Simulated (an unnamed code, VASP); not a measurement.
## C: VASP beside the unnamed code

Contents of POSCAR:

```
C
1.0
    3.5636810397     -0.1337269459     -0.1705288297
    0.1337269459     -3.5474162666      0.0621852980
    0.1705288297      0.0621852980     -3.4704716639
C
8
Direct
    0.3817206812     -0.0321708273      0.0180064562
   -0.0565844240      0.5244900131     -0.0919739036
   -0.0397654341      0.0082036202      0.4972257487
    0.5657569696      0.4639232638      0.4904624493
    0.8640693287      0.7523049453      0.7532001679
    0.3128156122      0.1451856952      0.8423757632
    0.2246811366      0.7577580140      0.1658537059
    0.7473061299      0.3803052758      0.3248496124
```

The input INCAR.step1:

```
PREC     = Accurate       # precision mode
ENCUT    = 660            # plane-wave cutoff, eV
ISMEAR   = 0              # smearing method
SIGMA    = 0.05           # smearing width, eV
LREAL    = F              # projectors in reciprocal space
LASPH    = T              # aspherical terms in the spheres
NELM     = 120            # most SCF steps
NBANDS   = 26             # bands
GGA      = PE             # functional
ALGO     = Normal         # electronic algorithm
EDIFF    = 1E-5           # SCF threshold, eV
LWAVE    = T              # write WAVECAR
LCHARG   = F              # write CHGCAR
GGA_COMPAT= F
```

INCAR.step2

```
PREC     = Accurate       # precision mode
ENCUT    = 660            # plane-wave cutoff, eV
EDIFF    = 1E-6           # SCF threshold, eV
ISMEAR   = 0              # smearing method
SIGMA    = 0.05           # smearing width, eV
LREAL    = F              # projectors in reciprocal space
LASPH    = T              # aspherical terms in the spheres
NELM     = 120            # most SCF steps
ALGO     = Normal         # electronic algorithm
ISIF     = 2              # what is computed and relaxed
LWAVE    = F              # write WAVECAR
LCHARG   = T              # write CHGCAR
METAGGA  = R2SCAN         # meta-GGA
LMIXTAU  = T            
LELF     = T              # ELF
LVHAR    = T            
NBANDS   = 26             # bands
ISTART   = 1            
GGA_COMPAT= F
```

Contents of KPOINTS:

```
regular mesh
0
Gamma
  6 6 6
```

Input for the unnamed code:

```yaml
crystal:
  lattice:
    - [3.5636810397, -0.1337269459, -0.1705288297]
    - [0.1337269459, -3.5474162666, 0.062185298]
    - [0.1705288297, 0.062185298, -3.4704716639]
  atoms:
    - { symbol: C, position: [0.3817206812, -0.0321708273, 0.0180064562] }
    - { symbol: C, position: [-0.056584424, 0.5244900131, -0.0919739036] }
    - { symbol: C, position: [-0.0397654341, 0.0082036202, 0.4972257487] }
    - { symbol: C, position: [0.5657569696, 0.4639232638, 0.4904624493] }
    - { symbol: C, position: [0.8640693287, 0.7523049453, 0.7532001679] }
    - { symbol: C, position: [0.3128156122, 0.1451856952, 0.8423757632] }
    - { symbol: C, position: [0.2246811366, 0.757758014, 0.1658537059] }
    - { symbol: C, position: [0.7473061299, 0.3803052758, 0.3248496124] }
basis:
  ecutwfc: 500
kpoints:
  mp_grid: { grid: [6, 6, 6] }
hamiltonian:
  xc: r2scan
scf:
  occupations: { method: gaussian, width: 0.05 }
output:
  forces: true
  stress: true
  eigenvalues: true
```

Change from the starting cell: all atoms moved at random (sigma 0.3 Å a component), cell strained at random (sigma 0.05).

Alike in both runs: task single point; functional r2SCAN; k mesh 6 × 6 × 6; occupations gaussian, width 0.05 eV; no spin polarisation.

|  | VASP | unnamed code |
| --- | --- | --- |
| version | VASP 6.6.1 | unnamed code |
| potentials or method | VASP PAW PBE potentials, release 64 (C) | scalar-relativistic, plane waves, PAW |
| plane-wave cutoff (eV) | 660 | 500 |
| valence electrons in the cell | 32 | 32 |

|  | VASP | unnamed code | unnamed code less VASP |
| --- | --- | --- | --- |
| gap on the k mesh at the Fermi level (eV) | none | none | - |
| pressure (GPa) | 357.7 | 349.5 | -8.24 |
| traceless stress, the component that is largest in VASP (GPa) | 131.18 | 125.99 | -5.189 |
| rms of the force components (eV/Å) | 42.472 | 40.911 | -1.5607 |

VASP's potentials were made for PBE, not for r2SCAN. Atom by atom the forces differ by 1.601 eV/Å (rms over components). A gap of «none» marks a metal or a gap that the smearing closes. Both programs put the cell under a high pressure, so it lies far from rest at this level. With one functional, cell and mesh, what is left measures potentials, basis and numerics.

Noted on VASP's run: the cell as given lies far from equilibrium.

How long it took:

|  | VASP | unnamed code |
| --- | --- | --- |
| wall time | not given | 6.2 s |
| run on | 1 core | 2 threads |
| processor | virtual AMD Turin | AMD EPYC 9R45 (Zen 5) |
| launch command | `mpirun -np 1 vasp_std > vasp.out` | `dft run input.yaml --threads 2 --pin off --max-ram 5120MiB --backend cpu --events-out ev --progress --plain --runs-dir out` |

Each time is that of a single run on a shared host, so it is rough. A time includes anything else that the run computed. The unnamed code was a development build.
